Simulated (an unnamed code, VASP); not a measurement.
**One calculation of MgSe, two programs**

```
CELL_PARAMETERS angstrom
0.00000 3.06275 3.06275
3.06275 0.00000 3.06275
3.06275 3.06275 0.00000
ATOMIC_POSITIONS crystal
Mg 0.00000 0.00000 0.00000
Se 0.25000 0.25000 0.25000
```

Change from the starting cell: hydrostatic strain +3.0%.

Alike in both runs: task single point; functional PBE; k mesh 8 × 8 × 8; occupations fermi-dirac, width 0.02 eV; no spin polarisation.

|  | VASP | unnamed code |
| --- | --- | --- |
| version | VASP 6.6.1 | unnamed code |
| potentials or method | VASP PAW PBE potentials, release 64 (Mg, Se) | plane waves, PAW |
| plane-wave cutoff (eV) | 600 | 420 |
| valence electrons in the cell | 8 | 26 |

VASP gave:

| Quantity | Value |
| --- | --- |
| gap on the k mesh at the Fermi level (eV) | 2.27 |
| pressure (GPa) | -2.6 |

Which values does the unnamed code return?

gap on the k mesh at the Fermi level (eV): 2.28; pressure (GPa): -2.5.

VASP's potentials hold 8 valence electrons a cell and the unnamed code's 26, so a difference there can come from the potentials and not from the codes.

How long it took:

|  | VASP | unnamed code |
| --- | --- | --- |
| wall time | not given | 1.2 s |
| run on | 1 core | 4 threads |
| processor | Intel Xeon Platinum 8375C (Ice Lake) | Arm Neoverse V1 |
| launch command | `mpirun -np 1 vasp_std > vasp.out` | `dft run input.yaml --threads 4 --pin off --max-ram 4608MiB --backend cpu --events-out ev --progress --plain --runs-dir out` |

Each time is that of a single run on a shared host, so it is rough. A time includes anything else that the run computed. The unnamed code was a development build.
